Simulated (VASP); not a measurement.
Here is a VASP 6.6.1 calculation.

Contents of INCAR:

```
PREC = Accurate ; ENCUT = 500
EDIFF = 1E-6 ; ISMEAR = 0
SIGMA = 0.15 ; LREAL = F
LASPH = T ; NELM = 120
ALGO = Normal ; ISIF = 2
LWAVE = F ; LCHARG = F
NBANDS = 16 ; GGA_COMPAT = F
```

File KPOINTS:

```
regular mesh
0
Gamma
  9 9 6
```

The input POSCAR:

```
SbPb
1.0
    1.9772784307     -2.5972326319      0.0000000000
    1.9772784307      2.5972326319      0.0000000000
    0.0000000000      0.0000000000      5.3568598300
Sb Pb
1 1
Direct
    0.5000000000      0.5000000000      0.5000000000
    0.0000000000      0.0000000000      0.0000000000
```

Potentials or basis: VASP PAW LDA potentials, release 64 (Sb, Pb_d).

Command:

```sh
$ cat potpaw_LDA.64/Sb/POTCAR potpaw_LDA.64/Pb_d/POTCAR > POTCAR
$ mpirun -np 1 vasp_std > vasp.out
```

Q: Estimate the band gap on the k mesh.

A: Zero (an odd number of electrons rules out a gap without spin polarisation).

Q: Estimate the pressure.

A: 0.1 GPa.

Caveat: spin-orbit coupling is left out, which moves the levels of the heavy elements; an odd number of electrons without spin polarisation forces a metal; a magnetic or distorted state may lie lower.

The LDA single point behind this (2 atoms in its input) needed 17 s (wall time) on one MPI rank of Intel Xeon 6975P-C (Granite Rapids). The host was shared with other jobs.
